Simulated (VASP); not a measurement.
# B3N2Cl (P4mm) in VASP: further runs, part 2 of 2

VASP 6.6.1. The steps go on from the part before.

### 5 Relaxation of cell and atoms, PBE

This run uses another cell than the first one, of 11.08 Å³/atom.

INCAR

```
SYSTEM = B3N2Cl
  PREC = Accurate
  ENCUT = 600
  EDIFF = 1E-6
  ISMEAR = 0
  SIGMA = 0.1
  LREAL = .FALSE.
  LASPH = .TRUE.
  NELM = 60
  ALGO = Normal
  ISIF = 3
  LWAVE = .FALSE.
  LCHARG = .FALSE.
  GGA = PE
  IBRION = 2
  NSW = 90
  EDIFFG = -0.04
```

KPOINTS

```
Automatic mesh
0
G
  6 6 4
  0 0 0
```

POSCAR

```
B3N2Cl
1.0
    3.4975484837      0.0000000000      0.0000000000
    0.0000000000      3.4975484837      0.0000000000
    0.0000000000      0.0000000000      5.4330331321
B N Cl
3 2 1
Direct
    0.0000000000      0.5000000000      0.8652025411
    0.5000000000      0.0000000000      0.8652025411
    0.0000000000      0.0000000000      0.6119419363
    0.0000000000      0.5000000000      0.6168762340
    0.5000000000      0.0000000000      0.6168762340
    0.5000000000      0.5000000000      0.0494793637
```

Potentials or basis: VASP PAW PBE potentials, release 64 (B, N, Cl).

Launch:

```
$ cat potpaw_PBE.64/B/POTCAR potpaw_PBE.64/N/POTCAR potpaw_PBE.64/Cl/POTCAR > POTCAR
$ mpirun -np 1 vasp_std > vasp.out
```

OUTCAR:

```text
SYSTEM = B3N2Cl
   PREC = Accurate
   ENCUT = 600
   EDIFF = 1E-6
   ISMEAR = 0
   LREAL = .FALSE.
   LASPH = .TRUE.
   NELM = 60
   ISIF = 3
   GGA = PE
   IBRION = 2
   NSW = 90
   EDIFFG = -0.04

 ion  position               nearest neighbor table
   1  0.000  0.500  0.865-   4 1.35   6 2.02   6 2.02
   2  0.500  0.000  0.865-   5 1.35   6 2.02   6 2.02
   3  0.000  0.000  0.612-   4 1.75   5 1.75   4 1.75   5 1.75
   4  0.000  0.500  0.617-   1 1.35   3 1.75   3 1.75
   5  0.500  0.000  0.617-   2 1.35   3 1.75   3 1.75
   6  0.500  0.500  0.049-   1 2.02   2 2.02   2 2.02   1 2.02

  LATTYP: Found a simple tetragonal cell.
 ALAT       =     3.4975484837
 C/A-ratio  =     1.5533832218

  Lattice vectors:

[... 434 lines left out ...]
  free energy    TOTEN  =       -31.66597053 eV

  energy without entropy =      -31.65866133  energy(sigma->0) =      -31.66231593

 E-fermi :   4.8374     XC(G=0):  -9.9864

 val. band max:        4.7629676109   @ k =   0.3333   0.3333   0.5000
 cond. band min:       4.9100942733   @ k =   0.5000   0.3333   0.0000
 fundamental gap:      0.1471266624
 Fermi energy:         4.8374429268

 k-point     1 :       0.0000    0.0000    0.0000
  band No.  band energies     occupation
      1     -15.6524      2.00000
      2     -13.3641      2.00000
      3      -9.5855      2.00000
      4      -4.3970      2.00000
      5      -4.2014      2.00000
      6      -4.2014      2.00000
[... 457 lines left out ...]
      4      -6.0130      2.00000
      5      -3.0857      2.00000
      6      -2.9097      2.00000
[... 9 lines left out ...]
     16       7.5802      0.00000
     17      10.1213      0.00000

 [... further k-points ...]

------------------------ aborting loop because EDIFF is reached ----------------------------------------

  FORCE on cell =-STRESS in cart. coord.  units (eV):
  Direction    XX          YY          ZZ          XY          YZ          ZX
  --------------------------------------------------------------------------------------
  -------------------------------------------------------------------------------------
  Total        0.0821996      0.0821996      0.0044719      0.0000000      0.0000000      0.0000000
  in kB        1.9897001      1.9897001      0.1082448      0.0000000      0.0000000      0.0000000
  external PRESSURE =       1.3625483 kB  Pullay stress =       0.0000000 kB
[... 21 lines left out ...]
  FREE ENERGIE OF THE ION-ELECTRON SYSTEM (eV)
  ---------------------------------------------------
  free  energy   TOTEN  =       -31.6659705267 eV

  energy  without entropy=      -31.6586613284  energy(sigma->0) =      -31.66231593

 reached required accuracy - stopping structural energy minimisation
```

Wall time 66 s (1 thread of Intel Xeon 6975P-C (Granite Rapids), shared host); peak memory 0.2 GiB.

What came out:

```yaml
Free_energy: -31.6660 eV
Relaxed_volume: 11.03 Å³/atom
Relaxed_cell: a = 3.487 Å, b = 3.487 Å, c = 5.444 Å, α = 90.00°, β = 90.00°, γ = 90.00°
Space_group_after_relaxing_to_0.1_Å: P4mm (No. 99)
Energy_gained_by_relaxing: 1.9 meV/atom
Ionic_steps: 7
Pressure_after_relaxing: 0.1 GPa
Largest_force_after_relaxing: 0.036 eV/Å
Band_gap_on_the_k_mesh: zero (bands 13 and 14 overlap by 1.43 eV)
```

Forces in eV/Å, atoms in the order of the input:
```
B    0.000  0.000 -0.008
B    0.000  0.000 -0.008
B    0.000  0.000  0.036
N    0.000  0.000 -0.019
N    0.000  0.000 -0.019
Cl   0.000  0.000  0.018
```

The path:
```
step  energy change (eV)  largest force (eV/Å)  pressure (GPa)  volume (Å³)
   1              0.0000                0.6093            0.72        66.46
   2              0.0873                1.7003           -4.74        66.94
   3             -0.0078                0.1759           -0.65        66.56
   4             -0.0078                0.1772           -0.62        66.56
   5             -0.0104                0.0967           -0.02        66.24
   6             -0.0108                0.0563            0.26        66.08
   7             -0.0114                0.0362            0.14        66.19
```

Final structure:
```yaml
crystal:
  lattice:
    - [3.48690, 0.00000, 0.00000]
    - [0.00000, 3.48690, 0.00000]
    - [0.00000, 0.00000, 5.44395]
  atoms:
    - { symbol: B, position: [0.00000, 0.50000, 0.86476] }
    - { symbol: B, position: [0.50000, 0.00000, 0.86476] }
    - { symbol: B, position: [0.00000, 0.00000, 0.61520] }
    - { symbol: N, position: [0.00000, 0.50000, 0.61485] }
    - { symbol: N, position: [0.50000, 0.00000, 0.61485] }
    - { symbol: Cl, position: [0.50000, 0.50000, 0.05116] }
```

Caveat: this functional lacks dispersion, which binds layers or chains, so the pressure and a relaxed spacing across them are unreliable.

### 6 Single point, PBE

This run uses another cell than the first one, of 11.27 Å³/atom.

INCAR

```
SYSTEM = B3N2Cl
ALGO     = Normal         ! electronic algorithm
EDIFF    = 1E-6           ! SCF threshold, eV
ENCUT    = 520            ! plane-wave cutoff, eV
GGA      = PE             ! functional
ISIF     = 2              ! what is computed and relaxed
ISMEAR   = 0              ! smearing method
LASPH    = .TRUE.         ! aspherical terms in the spheres
LCHARG   = .TRUE.         ! write CHGCAR
LELF     = .TRUE.         ! ELF
LREAL    = .FALSE.        ! projectors in reciprocal space
LVHAR    = .TRUE.       
LWAVE    = .FALSE.        ! write WAVECAR
NBANDS   = 22             ! bands
NELM     = 60             ! most SCF steps
PREC     = Accurate       ! precision mode
SIGMA    = 0.1            ! smearing width, eV
```

KPOINTS

```
k-points
0
G
  12 12 8
  0 0 0
```

POSCAR

```
B3N2Cl
1.0
    3.4936348717      0.0000000000      0.0000000000
    0.0000000000      3.4936348717      0.0000000000
    0.0000000000      0.0000000000      5.5410116319
B N Cl
3 2 1
Direct
    0.0000000000      0.5000000000      0.8626587721
    0.5000000000      0.0000000000      0.8626587721
    0.0000000000      0.0000000000      0.6186302029
    0.0000000000      0.5000000000      0.6171629509
    0.5000000000      0.0000000000      0.6171629509
    0.5000000000      0.5000000000      0.0473052014
```

Potentials or basis: VASP PAW PBE potentials, release 64 (B, N, Cl).

Launch:

```
$ cat potpaw_PBE.64/B/POTCAR potpaw_PBE.64/N/POTCAR potpaw_PBE.64/Cl/POTCAR > POTCAR
$ mpirun -np 1 vasp_std > vasp.out
```

It took 77 s on 1 thread of Intel Xeon 6975P-C (Granite Rapids), shared host; peak memory 0.3 GiB.

The run converged. Its results:

```yaml
Free_energy: -31.6753 eV
Pressure: 0.1 GPa
Largest_force: 0.044 eV/Å
Band_gap_on_the_k_mesh: zero (bands 13 and 14 overlap by 1.42 eV)
```

Forces in eV/Å, atoms in the order of the input:
```
B    0.000  0.000  0.003
B    0.000  0.000  0.003
B    0.000  0.000 -0.012
N    0.000  0.000 -0.019
N    0.000  0.000 -0.019
Cl   0.000  0.000  0.044
```

Levels at points of the mesh, in eV from the Fermi level:
| k point | band 10 | band 11 | band 12 | band 13 | band 14 | band 15 | band 16 | band 17 |
| --- | --- | --- | --- | --- | --- | --- | --- | --- |
| (0.00, 0.00, 0.00) | -3.40 | -2.70 | -1.50 | -0.65 | -0.65 | 1.43 | 2.53 | 2.53 |
| (0.50, 0.00, 0.00) | -4.72 | -2.07 | -1.92 | -0.97 | 0.64 | 1.75 | 4.09 | 4.92 |
| (0.50, 0.50, 0.00) | -4.44 | -3.86 | -0.88 | 0.71 | 2.14 | 3.34 | 3.34 | 6.25 |
| (0.00, 0.00, 0.50) | -3.49 | -2.48 | -1.35 | -0.70 | -0.70 | 1.37 | 2.76 | 2.76 |
| (0.50, 0.00, 0.50) | -5.10 | -2.18 | -1.87 | -0.85 | 0.54 | 1.67 | 2.87 | 5.36 |
| (0.50, 0.50, 0.50) | -4.08 | -3.95 | -0.88 | 0.72 | 2.95 | 2.95 | 3.30 | 5.16 |

Caveat: this functional lacks dispersion, which binds layers or chains, so the pressure and a relaxed spacing across them are unreliable.

### 7 Relaxation of cell and atoms, PBE, collinear spin, ferromagnetic start

This run uses another cell than the first one, of 13.54 Å³/atom.

INCAR

```
SYSTEM = B3N2Cl
PREC     = Accurate       ! precision mode
ENCUT    = 600            ! plane-wave cutoff, eV
EDIFF    = 1E-6           ! SCF threshold, eV
ISMEAR   = 0              ! smearing method
SIGMA    = 0.1            ! smearing width, eV
LREAL    = .FALSE.        ! projectors in reciprocal space
LASPH    = .TRUE.         ! aspherical terms in the spheres
NELM     = 150            ! most SCF steps
ALGO     = Normal         ! electronic algorithm
ISIF     = 3              ! what is computed and relaxed
LWAVE    = .FALSE.        ! write WAVECAR
LCHARG   = .FALSE.        ! write CHGCAR
ISPIN    = 2              ! spin polarisation
MAGMOM   = 0 0 0 1 1 0    ! initial moments
LORBIT   = 11             ! projections on sites
GGA      = PE             ! functional
IBRION   = 2              ! ionic algorithm
NSW      = 90             ! ionic steps
EDIFFG   = -0.04          ! ionic threshold
```

KPOINTS

```
Automatic mesh
0
G
  4 4 4
  0 0 0
```

POSCAR

```
B3N2Cl
1.0
    4.2008935400      0.0000000000      0.0000000000
    0.0000000000      4.2008935400      0.0000000000
    0.0000000000      0.0000000000      4.6026733000
B N Cl
3 2 1
Direct
    0.0000000000      0.5000000000      0.9923302200
    0.5000000000      0.0000000000      0.9923302200
    0.0000000000      0.0000000000      0.5456385600
    0.0000000000      0.5000000000      0.5133426300
    0.5000000000      0.0000000000      0.5133426300
    0.5000000000      0.5000000000      0.0685945900
```

Launch:

```
$ cat potpaw_PBE.64/B/POTCAR potpaw_PBE.64/N/POTCAR potpaw_PBE.64/Cl/POTCAR > POTCAR
$ mpirun -np 1 vasp_std > vasp.out
```

It took 18 min on 1 thread of Intel Xeon 6975P-C (Granite Rapids), shared host; peak memory 0.3 GiB.

The run converged. Its results:

- Free energy: -31.8679 eV
- Relaxed volume: 10.94 Å³/atom
- Relaxed cell: a = 3.497 Å, b = 3.497 Å, c = 5.366 Å, α = 90.00°, β = 90.00°, γ = 90.00°
- Space group after relaxing (to 0.1 Å): P4mm (No. 99)
- Pressure after relaxing: 0.1 GPa
- Largest force after relaxing: 0.039 eV/Å
- Band gap on the k mesh: zero (filled and empty bands overlap)
- Net moment: 0.00 μB per cell
- Valence electrons inside the program's atomic spheres: B 1.96, 1.48 (each value once); N 3.79; Cl 4.97

Forces on the atoms (eV/Å):
```
B    0.000  0.000 -0.038
B    0.000  0.000 -0.038
B    0.000  0.000  0.039
N    0.000  0.000  0.025
N    0.000  0.000  0.025
Cl   0.000  0.000 -0.012
```

Stress tensor (GPa, compression positive):
```
 0.16  0.00  0.00
 0.00  0.16  0.00
 0.00  0.00 -0.15
```

Final structure:
```
CELL_PARAMETERS angstrom
3.49711 0.00000 0.00000
0.00000 3.49711 0.00000
0.00000 0.00000 5.36624
ATOMIC_POSITIONS crystal
B 0.00000 0.50000 0.86651
B 0.50000 0.00000 0.86651
B 0.00000 0.00000 0.60904
N 0.00000 0.50000 0.61492
N 0.50000 0.00000 0.61492
Cl 0.50000 0.50000 0.05369
```

Levels at points of the mesh, in eV from the Fermi level:
Spin up:
| k point | band 10 | band 11 | band 12 | band 13 | band 14 | band 15 | band 16 | band 17 |
| --- | --- | --- | --- | --- | --- | --- | --- | --- |
| (0.00, 0.00, 0.00) | -3.48 | -2.89 | -1.75 | -0.66 | -0.66 | 1.27 | 2.43 | 2.43 |
| (0.50, 0.00, 0.00) | -4.78 | -2.06 | -1.98 | -1.16 | 0.64 | 1.60 | 3.91 | 4.75 |
| (0.50, 0.50, 0.00) | -4.50 | -3.90 | -0.94 | 0.65 | 1.69 | 3.36 | 3.36 | 6.10 |
| (0.00, 0.00, 0.50) | -3.63 | -2.63 | -1.52 | -0.73 | -0.73 | 1.19 | 2.73 | 2.73 |
| (0.50, 0.00, 0.50) | -5.23 | -2.21 | -1.89 | -1.02 | 0.50 | 1.48 | 2.65 | 5.43 |
| (0.50, 0.50, 0.50) | -4.22 | -3.87 | -0.94 | 0.66 | 2.92 | 2.92 | 3.11 | 5.19 |
Spin down:
```tsv
k point	band 11	band 12	band 13	band 14	band 15	band 16
(0.00, 0.00, 0.00)	-2.89	-1.75	-0.66	-0.66	1.27	2.43
(0.50, 0.00, 0.00)	-2.06	-1.98	-1.16	0.64	1.60	3.91
(0.50, 0.50, 0.00)	-3.90	-0.94	0.65	1.69	3.36	3.36
(0.00, 0.00, 0.50)	-2.63	-1.52	-0.73	-0.73	1.19	2.73
(0.50, 0.00, 0.50)	-2.21	-1.89	-1.02	0.50	1.48	2.65
(0.50, 0.50, 0.50)	-3.87	-0.94	0.66	2.92	2.92	3.11
```

Caveat: the k points lie up to 0.45 Å⁻¹ apart in the final cell, too coarse for converged energies and pressures of a metal; the volume moved by over 15 % at a fixed basis, so the end points are rough; this functional lacks dispersion, which binds layers or chains, so the pressure and a relaxed spacing across them are unreliable.

### 8 Overview

| task | spin | cell | k mesh | cutoff (eV) | gap on the mesh (eV) | pressure (GPa) | moment (μB) | relaxed volume (Å³/atom) | largest force (eV/Å) |
| --- | --- | --- | --- | --- | --- | --- | --- | --- | --- |
| single point | off | a = 3.488, b = 3.488, c = 5.507 Å, 6 atoms, atomic positions A | 6 × 6 × 4 | 520 | none | 0.1 | - | - | 0.04 |
| single point | collinear, ferromagnetic start | a = 3.498, b = 3.498, c = 5.433 Å, 6 atoms, atomic positions B | 4 × 4 × 4 | 520 | none | 0.2 | 0.00 | - | 0.05 |
| single point | collinear, ferromagnetic start | a = 4.201, b = 4.201, c = 4.603 Å, 6 atoms, atomic positions C | 4 × 4 × 4 | 520 | none | -23.9 | 0.17 | - | 1.63 |
| relaxation of cell and atoms | off | relaxed from a = 3.498, b = 3.498, c = 5.433 Å, 6 atoms, atomic positions B | 6 × 6 × 4 | 600 | none | 0.1 | - | 11.03 | 0.04 |
| single point | off | a = 3.494, b = 3.494, c = 5.541 Å, 6 atoms, atomic positions D | 12 × 12 × 8 | 520 | none | 0.1 | - | - | 0.04 |
| relaxation of cell and atoms | collinear, ferromagnetic start | relaxed from a = 4.201, b = 4.201, c = 4.603 Å, 6 atoms, atomic positions C | 4 × 4 × 4 | 600 | none | 0.1 | 0.00 | 10.94 | 0.04 |

Alike in all rows: level PBE; potentials or basis VASP PAW PBE potentials, release 64 (B, N, Cl); smearing gaussian 0.1 eV.

Caveats: some runs use coarse meshes; this functional lacks dispersion, which binds layers or chains, so the pressure and a relaxed spacing across them are unreliable (at least some runs); forces of over 1 eV/Å act on the atoms, so gaps and moduli don't describe the material at rest (at least some runs); the volume moved by over 15 % at a fixed basis, so the end points are rough (at least some runs).

Total energies depend on the potentials used, so only differences within one code and one set of settings carry meaning.

The gap in the log of VASP goes by the Fermi energy; the results here count the filled bands.